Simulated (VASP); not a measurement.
# CdGeAs2 (I-42d) in VASP: notebook, part 2 of 2

VASP 6.6.1.

## 4. Single point, PBEsol

This run uses another cell than the first one, of 24.97 Å³/atom.

INCAR reads:

```
SYSTEM = CdGeAs2
  ALGO = Normal
  EDIFF = 1E-6
  ENCUT = 520
  GGA = PS
  ISIF = 2
  ISMEAR = -1
  LASPH = .TRUE.
  LCHARG = .FALSE.
  LREAL = .FALSE.
  LWAVE = .FALSE.
  NBANDS = 46
  NELM = 60
  PREC = Accurate
  SIGMA = 0.02
```

KPOINTS reads:

```
k-points
0
G
  6 6 6
  0 0 0
```

POSCAR reads:

```
CdGeAs2
1.0
   -2.9711798325      2.9711798325      5.6569425987
    2.9711798325     -2.9711798325      5.6569425987
    2.9711798325      2.9711798325     -5.6569425987
Cd Ge As
2 2 4
Direct
    0.2500000000      0.7500000000      0.5000000000
    0.5000000000      0.5000000000      0.0000000000
    0.0000000000      0.0000000000      0.0000000000
    0.7500000000      0.2500000000      0.5000000000
    0.8750000000      0.3497531643      0.9747531643
    0.6502468357      0.6250000000      0.5252468357
    0.3750000000      0.9002468357      0.0252468357
    0.0997531643      0.1250000000      0.4747531643
```

Potentials or basis: VASP PAW PBE potentials, release 64 (Cd, Ge_d, As).

Command:

```sh
$ cat potpaw_PBE.64/Cd/POTCAR potpaw_PBE.64/Ge_d/POTCAR potpaw_PBE.64/As/POTCAR > POTCAR
$ mpirun -np 1 vasp_std > vasp.out
```

OUTCAR:

```text
SYSTEM = CdGeAs2
   EDIFF = 1E-6
   ENCUT = 520
   GGA = PS
   ISIF = 2
   ISMEAR = -1
   LASPH = .TRUE.
   LREAL = .FALSE.
   NELM = 60
   PREC = Accurate

 ion  position               nearest neighbor table
   1  0.250  0.750  0.500-   7 2.62   6 2.62   8 2.62   5 2.62
   2  0.500  0.500  0.000-   6 2.62   5 2.62   7 2.62   8 2.62
   3  0.000  0.000  0.000-   5 2.45   6 2.45   8 2.45   7 2.45
   4  0.750  0.250  0.500-   5 2.45   7 2.45   8 2.45   6 2.45
   5  0.875  0.350  0.975-   3 2.45   4 2.45   1 2.62   2 2.62
   6  0.650  0.625  0.525-   3 2.45   4 2.45   1 2.62   2 2.62
   7  0.375  0.900  0.025-   4 2.45   3 2.45   2 2.62   1 2.62
   8  0.100  0.125  0.475-   3 2.45   4 2.45   2 2.62   1 2.62

  LATTYP: Found a body centered tetragonal cell.
 ALAT       =     5.9423596650
 C/A-ratio  =     1.9039381383

  Lattice vectors:

 A1 = (  -2.9711798325,   2.9711798325,   5.6569425987)
 A2 = (   2.9711798325,  -2.9711798325,   5.6569425987)
 A3 = (   2.9711798325,   2.9711798325,  -5.6569425987)

Analysis of symmetry for initial positions (statically):
=====================================================================
 Subroutine PRICEL returns:
 Original cell was already a primitive cell.

 Routine SETGRP: Setting up the symmetry group for a
 body centered tetragonal supercell.

 Subroutine GETGRP returns: Found  8 space group operations
 (whereof  4 operations were pure point group operations)
 out of a pool of 16 trial point group operations.

The static configuration has the point symmetry S_4 .
 The point group associated with its full space group is D_2d.

Analysis of symmetry for dynamics (positions and initial velocities):
=====================================================================
 Subroutine PRICEL returns:
 Original cell was already a primitive cell.

 Routine SETGRP: Setting up the symmetry group for a
 body centered tetragonal supercell.

 Subroutine GETGRP returns: Found  8 space group operations
 (whereof  4 operations were pure point group operations)
 out of a pool of 16 trial point group operations.

The dynamic configuration has the point symmetry S_4 .
 The point group associated with its full space group is D_2d.

 Subroutine INISYM returns: Found  8 space group operations
 (whereof  4 operations are pure point group operations),
 and found     1 'primitive' translations

----------------------------------------------------------------------------------------

                                     Primitive cell

  volume of cell :     199.7559

  direct lattice vectors                    reciprocal lattice vectors
    -2.971179832  2.971179832  5.656942599     0.000000000  0.168283318  0.088386967
     2.971179832 -2.971179832  5.656942599     0.168283318  0.000000000  0.088386967
     2.971179832  2.971179832 -5.656942599     0.168283318  0.168283318  0.000000000

  length of vectors
     7.046759451  7.046759451  7.046759451     0.190082958  0.190082958  0.237988550

  position of ions in fractional coordinates (direct lattice)
     0.250000000  0.750000000  0.500000000
     0.500000000  0.500000000  0.000000000
     0.000000000  0.000000000  0.000000000
     0.750000000  0.250000000  0.500000000
     0.875000000  0.349753164  0.974753164
     0.650246836  0.625000000  0.525246836
     0.375000000  0.900246836  0.025246836
     0.099753164  0.125000000  0.474753164

[... 38 lines left out ...]
            Coordinates               Weight
  0.000000  0.000000  0.000000      1.000000
  0.166667 -0.000000  0.000000      8.000000
  0.333333 -0.000000  0.000000      8.000000
  0.500000  0.000000 -0.000000      4.000000
  0.166667  0.166667  0.000000      8.000000
  0.333333  0.166667  0.000000     16.000000
[... 16 lines left out ...]
 -0.333333 -0.333333  0.166667      8.000000
 -0.166667 -0.333333  0.166667      8.000000
 [... further k-points ...]
   k-points           NKPTS =     30   k-points in BZ     NKDIM =     30   number of bands    NBANDS=     46
   number of dos      NEDOS =    301   number of ions     NIONS =      8
   total plane-waves  NPLWV = 157464
   dimension x,y,z NGX =    54 NGY =   54 NGZ =   54
   dimension x,y,z NGXF=   108 NGYF=  108 NGZF=  108
   ions per type =               2   2   4
   NGX,Y,Z   is equivalent  to a cutoff of  12.74, 12.74, 12.74 a.u.
   NGXF,Y,Z  is equivalent  to a cutoff of  25.48, 25.48, 25.48 a.u.
 SYSTEM =  CdGeAs2
   PREC   = accura    normal or accurate (medium, high low for compatibility)
   ISTART =      0    job   : 0-new  1-cont  2-samecut
   ICHARG =      2    charge: 1-file 2-atom 10-const
   ISPIN  =      1    spin polarized calculation?
   LNONCOLLINEAR =      F non collinear calculations
   LSORBIT =      F    spin-orbit coupling
   LASPH  =      T    aspherical Exc in radial PAW
   ENCUT  =  520.0 eV  38.22 Ry    6.18 a.u.  13.10 13.10 13.10*2*pi/ulx,y,z
   NELM   =     60;   NELMIN=  2; NELMDL= -5     # of ELM steps
   EDIFF  = 0.1E-05   stopping-criterion for ELM
   LREAL  =      F    real-space projection
[... 7 lines left out ...]
   TEBEG  =    0.0;   TEEND  =   0.0 temperature during run
   PSTRESS=    0.0 pullay stress
   NELECT =      72.0000    total number of electrons
   NUPDOWN=      -1.0000    fix difference up-down
   EMIN   =  10.00;   EMAX   =-10.00  energy-range for DOS
   EFERMI =   0.00;   METHOD = LEGACY
   ISMEAR =    -1;   SIGMA  =   0.02  broadening in eV -4-tet -1-fermi 0-gaus
   EFERMI_NEDOS =   21; number of points for ismear=-14 and -15
   IALGO  =     38    algorithm
   IMIX   =      4    mixing-type and parameters
     AMIX     =   0.40;   BMIX     =  1.00
     AMIX_MAG =   1.60;   BMIX_MAG =  1.00
  volume/ion in A,a.u.               =      24.97       168.50
  Fermi-wavevector in a.u.,A,eV,Ry     =   1.165071  2.201665 18.468423  1.357391
  Thomas-Fermi vector in A             =   2.301601
   LORBIT       =      0    0 simple, 1 ext, 2 COOP (PROOUT), +10 PAW based schemes
   GGA     = PS    functional components
   LHFCALC =     F    Hartree Fock is set to
   AEXX    =    0.0000 exact exchange contribution
   IVDW    =     0    specifies the selected vdW correction
   LEPSILON=     F    determine dielectric tensor
   LRPA    =     F    only Hartree local field effects (RPA)
 non-spin polarized calculation
  energy-cutoff  :      520.00
  volume of cell :      199.76
 maximum number of plane-waves:      5398
 NGX is ok and might be reduce to    54

 number of electron      72.0000008 magnetization

 Free energy of the ion-electron system (eV)
  ---------------------------------------------------
  ext. energy  EPLUGINS =         0.00000000
  ---------------------------------------------------
  free energy    TOTEN  =       -33.12980750 eV

  energy without entropy =      -33.12976289  energy(sigma->0) =      -33.12978519

 E-fermi :   2.9545     XC(G=0):  -9.5652

 val. band max:        2.8315210116   @ k =   0.1667  -0.0000   0.0000
 cond. band min:       3.0325056921   @ k =   0.0000   0.0000   0.0000
 fundamental gap:      0.2009846805
 Fermi energy:         2.9545176417

 k-point     1 :       0.0000    0.0000    0.0000
  band No.  band energies     occupation
      1     -21.8872      2.00000
      2     -21.8872      2.00000
      3     -21.8872      2.00000
      4     -21.8831      2.00000
      5     -21.8802      2.00000
      6     -21.8802      2.00000
[... 1165 lines left out ...]
     45       7.2624      0.00000
     46       7.7773      0.00000

 [... further k-points ...]

------------------------ aborting loop because EDIFF is reached ----------------------------------------

  FORCE on cell =-STRESS in cart. coord.  units (eV):
  Direction    XX          YY          ZZ          XY          YZ          ZX
  --------------------------------------------------------------------------------------
  -------------------------------------------------------------------------------------
  Total        0.3151762      0.3151762      0.2883903      0.0000000      0.0000000      0.0000000
  in kB        2.5279258      2.5279258      2.3130851      0.0000000      0.0000000      0.0000000
  external PRESSURE =       2.4563122 kB  Pullay stress =       0.0000000 kB

 VOLUME and BASIS-vectors are now :
 -----------------------------------------------------------------------------
  energy-cutoff  :      520.00
  volume of cell :      199.76
      direct lattice vectors                 reciprocal lattice vectors
    -2.971179832  2.971179832  5.656942599     0.000000000  0.168283318  0.088386967
     2.971179832 -2.971179832  5.656942599     0.168283318  0.000000000  0.088386967
     2.971179832  2.971179832 -5.656942599     0.168283318  0.168283318  0.000000000

 POSITION                                       TOTAL-FORCE (eV/Angst)
 -----------------------------------------------------------------------------------
      2.97118     -0.00000      2.82847        -0.000000      0.000000     -0.000000
      0.00000      0.00000      5.65694         0.000000     -0.000000     -0.000000
      0.00000      0.00000      0.00000        -0.000000     -0.000000     -0.000000
     -0.00000      2.97118      2.82847        -0.000000      0.000000      0.000000
      1.33556      4.45677      1.41424        -0.011106      0.000000     -0.000000
      1.48559      1.63562      4.24271        -0.000000      0.011106      0.000000
      1.63562     -1.48559      7.07118         0.011106     -0.000000      0.000000
      1.48559      1.33556     -1.41424         0.000000     -0.011106     -0.000000
 -----------------------------------------------------------------------------------
    total drift:                               -0.000002     -0.000002     -0.000001

  FREE ENERGIE OF THE ION-ELECTRON SYSTEM (eV)
  ---------------------------------------------------
  free  energy   TOTEN  =       -33.1298074973 eV

  energy  without entropy=      -33.1297628852  energy(sigma->0) =      -33.12978519
```

Wall time 7.8 min (1 thread of Intel Xeon Platinum 8488C (Sapphire Rapids), shared host); peak memory 0.55 GiB.

Results:

| Item | Value |
| --- | --- |
| Free energy | -33.1298 eV |
| Pressure | 0.2 GPa |
| Largest force | 0.011 eV/Å |
| Band gap on the k mesh | 0.20 eV (least direct gap 0.21 eV) |

Forces on the atoms (eV/Å):
```
Cd   0.000  0.000  0.000
Cd   0.000  0.000  0.000
Ge   0.000  0.000  0.000
Ge   0.000  0.000  0.000
As  -0.011  0.000  0.000
As   0.000  0.011  0.000
As   0.011  0.000  0.000
As   0.000 -0.011  0.000
```

Levels at points of the mesh, in eV from the valence-band top:
| k point | band 34 | band 35 | band 36 | band 37 | band 38 | band 39 |
| --- | --- | --- | --- | --- | --- | --- |
| (0.00, 0.00, 0.00) | -0.11 | -0.01 | -0.01 | 0.20 | 1.34 | 1.78 |
| (0.50, 0.00, 0.00) | -1.46 | -1.20 | -0.60 | 1.89 | 2.11 | 2.70 |
| (0.50, 0.50, 0.00) | -1.00 | -0.48 | -0.48 | 0.73 | 0.73 | 2.56 |
| (0.50, 0.50, 0.50) | -1.76 | -0.93 | -0.93 | 1.41 | 1.41 | 1.63 |

Caveat: semilocal functionals underestimate gaps, and a narrow one can read as zero; the PAW data sets were made with another functional, which shifts forces and pressure a little.

## 5. Single point, LDA

INCAR reads:

```
SYSTEM = CdGeAs2
PREC = Accurate ; ENCUT = 520
EDIFF = 1E-6 ; ISMEAR = -1
SIGMA = 0.02 ; LREAL = .FALSE.
LASPH = .TRUE. ; NELM = 60
ALGO = Normal ; ISIF = 2
LWAVE = .FALSE. ; LCHARG = .FALSE.
GGA = CA ; NBANDS = 46
```

KPOINTS reads:

```
regular mesh
0
G
  6 6 6
  0 0 0
```

POSCAR reads:

```
CdGeAs2
1.0
   -2.9901045680      2.9901045680      5.6519089573
    2.9901045680     -2.9901045680      5.6519089573
    2.9901045680      2.9901045680     -5.6519089573
Cd Ge As
2 2 4
Direct
    0.2500000000      0.7500000000      0.5000000000
    0.5000000000      0.5000000000      0.0000000000
    0.0000000000      0.0000000000      0.0000000000
    0.7500000000      0.2500000000      0.5000000000
    0.8750000000      0.3463376711      0.9713376711
    0.6536623289      0.6250000000      0.5286623289
    0.3750000000      0.9036623289      0.0286623289
    0.0963376711      0.1250000000      0.4713376711
```

Potentials or basis: VASP PAW LDA potentials, release 64 (Cd, Ge_d, As).

Command:

```sh
$ cat potpaw_LDA.64/Cd/POTCAR potpaw_LDA.64/Ge_d/POTCAR potpaw_LDA.64/As/POTCAR > POTCAR
$ mpirun -np 1 vasp_std > vasp.out
```

Run time: 8 min. Hardware: 1 thread of Intel Xeon Platinum 8488C (Sapphire Rapids), shared host; peak memory 0.47 GiB.

It converged, with:

* Free energy: -35.3336 eV
* Pressure: -2.2 GPa
* Largest force: 0.203 eV/Å
* Band gap on the k mesh: 0.20 eV (least direct gap 0.23 eV)

Forces on the atoms (eV/Å):
```
Cd   0.000  0.000  0.000
Cd   0.000  0.000  0.000
Ge   0.000  0.000  0.000
Ge   0.000  0.000  0.000
As   0.203  0.000  0.000
As   0.000 -0.203  0.000
As  -0.203  0.000  0.000
As   0.000  0.203  0.000
```

Stress tensor (GPa, compression positive):
```
-2.31  0.00  0.00
 0.00 -2.31  0.00
 0.00  0.00 -1.97
```

Levels at points of the mesh, in eV from the valence-band top:
```csv
k point,band 34,band 35,band 36,band 37,band 38,band 39
"(0.00, 0.00, 0.00)",-0.26,-0.03,-0.03,0.20,1.34,1.74
"(0.50, 0.00, 0.00)",-1.43,-1.14,-0.56,1.83,2.06,2.71
"(0.50, 0.50, 0.00)",-0.98,-0.47,-0.47,0.68,0.68,2.46
"(0.50, 0.50, 0.50)",-1.75,-0.89,-0.89,1.43,1.43,1.66
```

Caveat: semilocal functionals underestimate gaps, and a narrow one can read as zero. A k mesh can miss the band edges.

## 6. Overview

| level | potentials or basis | spin | cell | gap on the mesh (eV) | pressure (GPa) | largest force (eV/Å) |
| --- | --- | --- | --- | --- | --- | --- |
| PBE | VASP PAW PBE potentials, release 64 (Cd, Ge_d, As) | non-collinear, zero start, SOC | a = 7.059 Å, angles 129.9, 129.9, 73.6°, 8 atoms, atomic positions A | - | 2.5 | 0.13 |
| LDA | VASP PAW LDA potentials, release 64 (Cd, Ge_d, As) | off | a = 6.984 Å, angles 130.3, 130.3, 73.0°, 8 atoms, atomic positions B | 0.20 | 0.3 | 0.02 |
| PBEsol | VASP PAW PBE potentials, release 64 (Cd, Ge_d, As) | off | a = 7.047 Å, angles 130.1, 130.1, 73.2°, 8 atoms, atomic positions C | 0.20 | 0.2 | 0.01 |
| LDA | VASP PAW LDA potentials, release 64 (Cd, Ge_d, As) | off | a = 7.059 Å, angles 129.9, 129.9, 73.6°, 8 atoms, atomic positions A | 0.20 | -2.2 | 0.20 |

Alike in all rows: task single point; k mesh 6 × 6 × 6; cutoff (eV) 520; smearing fermi-dirac 0.02 eV.

Caveats: semilocal functionals underestimate gaps, and a narrow one can read as zero (at least some runs); the PAW data sets were made with another functional, which shifts forces and pressure a little (at least some runs).

Absolute energies hang on the potentials; compare differences alone.
